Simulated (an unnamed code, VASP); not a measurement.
## Two plane-wave programs on TiSn3O8

```xyz
12
Lattice="3.3753 -3.3814 0.0000 3.3753 3.3814 0.0000 0.0000 0.0000 6.3613" Properties=species:S:1:pos:R:3 pbc="T T T"
Ti    3.3753    0.0000    0.0000
Sn    3.3753    0.0000    3.1806
Sn    0.0000    0.0000    4.8008
Sn    0.0000    0.0000    1.5605
O     1.3701    0.0000    0.0000
O     1.3074    0.0000    3.1806
O     5.3806    0.0000    0.0000
O     5.4433    0.0000    3.1806
O     3.3753   -1.2819    4.8451
O     3.3753   -1.2819    1.5162
O     3.3753    1.2819    4.8451
O     3.3753    1.2819    1.5162
```

Alike in both runs: functional PBE; k mesh 4 × 4 × 4; occupations gaussian, width 0.1 eV; collinear spin.

The unnamed code relaxed the structure, and its values are those at the end. VASP's run is a single point on that final structure, the one shown.

```csv
,VASP,unnamed code
version,VASP 6.6.1,unnamed code
potentials or method,"VASP PAW PBE potentials, release 64 (Ti_sv, Sn_d, O)","scalar-relativistic, plane waves, PAW"
plane-wave cutoff (eV),520,420
valence electrons in the cell,102,102
```

VASP gave:

- gap on the k mesh at the Fermi level (eV): 1.73
- least direct gap on the mesh (eV): 1.84
- pressure (GPa): 0.6
- rms of the force components (eV/Å): 0.015
- net moment per atom (μB): 0.00

Q: Estimate the unnamed code's values.

A: gap on the k mesh at the Fermi level (eV): 1.76; least direct gap on the mesh (eV): 1.86; pressure (GPa): 0.0; rms of the force components (eV/Å): 0.006; net moment per atom (μB): 0.00.

With one functional, cell and mesh, what is left measures potentials, basis and numerics. The unnamed code's warnings: seeded moment not kept.

Cost of the runs:

- unnamed code: 83 s of wall time on 4 threads of an Arm Neoverse V1, started by `dft run input.yaml --threads 4 --pin off --max-ram 8192MiB --backend cpu --events-out ev --progress --plain --runs-dir out`.

Each time is that of a single run on a shared host, so it is rough. The unnamed code's time covers its whole relaxation, of 7 steps. The unnamed code was a development build. These times show the scale of the cost.
